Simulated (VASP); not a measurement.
A run of VASP 6.6.1 is set up as follows.

INCAR

```
  PREC = Accurate
  ENCUT = 400
  EDIFF = 1E-6
  ISMEAR = 0
  SIGMA = 0.03
  LREAL = False
  LASPH = True
  NELM = 120
  ALGO = Normal
  ISIF = 2
  LWAVE = False
  LCHARG = True
  GGA = PE
  LELF = True
  LVHAR = True
  NBANDS = 66
  GGA_COMPAT = False
```

KPOINTS

```
Automatic mesh
0
Gamma
  6 6 2
```

Contents of POSCAR:

```
AlInAsP
1.0
    4.0501042477      0.0000000000      0.0000000000
    0.0000000000      5.7277123806      0.0000000000
    0.0000000000      0.0000000000     16.6775828522
Al As In P
4 4 4 4
Direct
    0.0000000000      0.0000000000      0.0000000000
    0.5000000000      0.5000000000      0.1214246113
    0.0000000000      0.0000000000      0.2428492225
    0.5000000000      0.5000000000      0.3642677873
    0.5000000000      0.2500000000      0.0000000000
    0.0000000000      0.7500000000      0.1214246113
    0.5000000000      0.2500000000      0.2428492225
    0.0000000000      0.7500000000      0.3642677873
    0.0000000000      0.0000000000      0.4869054632
    0.5000000000      0.5000000000      0.6170556668
    0.0000000000      0.0000000000      0.7472121205
    0.5000000000      0.5000000000      0.8773623241
    0.5000000000      0.2500000000      0.4869054632
    0.0000000000      0.7500000000      0.6170556668
    0.5000000000      0.2500000000      0.7472121205
    0.0000000000      0.7500000000      0.8773623241
```

Potentials or basis: VASP PAW PBE potentials, release 64 (Al, As, In_d, P).

The run is started by

```console
$ cat potpaw_PBE.64/Al/POTCAR potpaw_PBE.64/As/POTCAR potpaw_PBE.64/In_d/POTCAR potpaw_PBE.64/P/POTCAR > POTCAR
$ mpirun -np 1 vasp_std > vasp.out
```

(1) Predict the largest force.

(2) Estimate the pressure.

(3) What does it give for the band gap on the k mesh?

## Answers

(1) 1.390 eV/Å.

(2) 2.5 GPa.

(3) 1.14 eV.

Caveat: spin-orbit coupling is left out, which moves the levels of the heavy elements.

The PBE single point behind this (16 atoms in its input) took 23 min on one MPI rank of Intel Xeon 8259CL. The host was shared with other jobs, which can slow a run.
